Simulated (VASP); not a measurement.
Write the native input for VASP 6.6.1 that does the following.

```yaml
Task: single point
Functional: PBE
Potentials_or_basis: VASP PAW PBE potentials, release 64 (Na_pv, Cl)
Cutoff: 520 eV
k_mesh: 2 × 2 × 2
Occupations: fermi-dirac, width 0.02 eV
Spin: collinear spin, zero start
Starting_moments: "[0.0, 0.0, 0.0, 0.0, 0.0, 0.0, 0.0, 0.0, 0.0, 0.0, 0.0, 0.0, 0.0, 0.0, 0.0, 0.0, 0.0] μB"
Dipole_correction: no
Further_INCAR_settings: LREAL = Auto; ALGO = Normal; EDIFF = 1e-06; NBANDS = 78
```

The structure of Na9Cl8 (a cell with a defect) lies in POSCAR:

```
Na9Cl8
1.0
    0.0000000000      5.6401000000      5.6401000000
    5.6401000000      0.0000000000      5.6401000000
    5.6401000000      5.6401000000      0.0000000000
Na Cl
9 8
Direct
    0.0015433237      0.0016381802      0.0050145387
    0.0013421748      0.0014317122      0.4920403894
   -0.0106071701      0.5105626673      0.0000320030
   -0.0586063190      0.5586265314      0.4999800535
    0.5108108012     -0.0107253417     -0.0000249996
    0.5567074165     -0.0568106062      0.5000568252
    0.4985116399      0.4986054325     -0.0050723391
    0.4985174022      0.4986108402      0.5082191805
    0.2481279587      0.2522094466      0.4999903371
    0.2503237531      0.2495381288      0.2031940923
    0.2504769419      0.2496613535      0.7969933157
    0.2472191982      0.7345495647      0.2591847662
    0.2524334675      0.7654241946      0.7411457244
    0.7345105583      0.2475413556      0.2590450524
    0.7655085903      0.2528329285      0.7409086718
    0.7496695981      0.7503754366      0.2344808603
    0.7496602897      0.7503480435      0.7655241928
```

One way to write it, as run:

INCAR

```
PREC = Accurate ; ENCUT = 520
EDIFF = 1E-6 ; ISMEAR = -1
SIGMA = 0.02 ; LREAL = Auto
LASPH = T ; NELM = 150
ALGO = Normal ; ISIF = 2
LWAVE = F ; LCHARG = T
ISPIN = 2 ; MAGMOM = 0 0 0 0 0 0 0 0 0 0 0 0 0 0 0 0 0
LORBIT = 11 ; GGA = PE
LELF = T ; LVHAR = T
NBANDS = 78
```

KPOINTS

```
regular mesh
0
Gamma
  2 2 2
```

Potentials or basis: VASP PAW PBE potentials, release 64 (Na_pv, Cl).

Run with:

```sh
$ cat potpaw_PBE.64/Na_pv/POTCAR potpaw_PBE.64/Cl/POTCAR > POTCAR
$ mpirun -np 1 vasp_std > vasp.out
```

Results of the run:

- Pressure: 5.2 GPa
- Largest force: 0.400 eV/Å
- Net moment: 0.00 μB per cell
- Valence electrons inside the program's atomic spheres: Na 6.03, 6.04, 6.07, 6.13 (each value once); Cl 5.21, 5.17, 5.20 (each value once)

Caveat: the k points lie up to 0.48 Å⁻¹ apart; no moment was typed at the start, so none could form.

Run time: 8 min on 1 thread of Intel Xeon 8481C, on a shared host, peak memory 0.79 GiB.
